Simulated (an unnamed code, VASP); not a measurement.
**Two plane-wave programs on BN**

File POSCAR:

```
BN
1.0
    0.0000000000      1.7506807011      1.8276884058
    1.7506807011      0.0000000000      1.8276884058
    1.7506807011      1.7506807011      0.0000000000
B N
1 1
Direct
    0.0000000000      0.0000000000      0.0000000000
    0.2500000000      0.2500000000      0.2500000000
```

Contents of INCAR.step1:

```
SYSTEM = BN
PREC = Accurate
ENCUT = 520
EDIFF = 1E-5
ISMEAR = 0
SIGMA = 0.01
LREAL = .False.
LASPH = .True.
NELM = 60
ALGO = Normal
ISIF = 2
LWAVE = .True.
LCHARG = .False.
GGA = PE
NBANDS = 11
```

INCAR.step2

```
SYSTEM = BN
PREC = Accurate
ENCUT = 520
EDIFF = 1E-6
ISMEAR = 0
SIGMA = 0.01
LREAL = .False.
LASPH = .True.
NELM = 60
ALGO = Normal
ISIF = 2
LWAVE = .False.
LCHARG = .False.
GGA = PE
LHFCALC = .True.
HFSCREEN = 0.2079
PRECFOCK = Normal
ISTART = 1
NBANDS = 11
```

File KPOINTS:

```
Automatic mesh
0
Gamma
  8 8 8
  0 0 0
```

Input for the unnamed code:

```yaml
crystal:
  lattice:
    - [0.0, 1.7506807011, 1.8276884058]
    - [1.7506807011, 0.0, 1.8276884058]
    - [1.7506807011, 1.7506807011, 0.0]
  atoms:
    - { symbol: B, position: [0.0, 0.0, 0.0] }
    - { symbol: "N", position: [0.25, 0.25, 0.25] }
kpoints:
  mp_grid: { grid: [8, 8, 8] }
  band_path:
    path:
      - [0.0, 0.0, 0.0]
      - [-0.5, -0.5, 0.0]
      - [-0.375, -0.375, 0.25]
      - [-0.375, 0.0, 0.375]
      - [0.0, 0.0, 0.5]
      - [-0.5, -0.25, 0.25]
      - [0.0, 0.5, 0.5]
    npoints: 1
hamiltonian:
  xc: hse06
scf:
  occupations: { method: fixed }
  n_extra_bands: 4
output:
  forces: true
  stress: true
  eigenvalues: true
  write_density: true
  write_potential: true
  elf: true
  volumetric_format: npy
```

Change from the starting cell: epitaxial_xy strain -3.0%.

Alike in both runs: task single point; functional HSE06; k mesh 8 × 8 × 8; no spin polarisation.

|  | VASP | unnamed code |
| --- | --- | --- |
| version | VASP 6.6.1 | unnamed code |
| potentials or method | VASP PAW PBE potentials, release 64 (B, N) | plane waves, PAW |
| plane-wave cutoff (eV) | 520 | 420 |
| occupations | gaussian, width 0.01 eV | fixed |
| valence electrons in the cell | 8 | 8 |

```tsv
	VASP	unnamed code	unnamed code less VASP
gap on the k mesh at the Fermi level (eV)	5.42	5.44	+0.014
pressure (GPa)	16.7	16.0	-0.66
traceless stress, the component that is largest in VASP (GPa)	-20.65	-20.66	-0.004
```

The unnamed code's warnings: stress exchange threshold loose, stress scf threshold loose.

Time and hardware:

|  | unnamed code | VASP |
| --- | --- | --- |
| wall time | 59 s | not given |
| run on | 2 threads | 1 core |
| processor | AMD EPYC 7R13 (Zen 3) | Intel Xeon 8259CL |
| GPUs | 1 NVIDIA H100 GPU | none |
| launch command | not recorded | `mpirun -np 1 vasp_std > vasp.out` |

Each time is that of a single run on a host shared with other jobs, which can slow it. A time includes anything else that the run computed. The unnamed code was a development build.
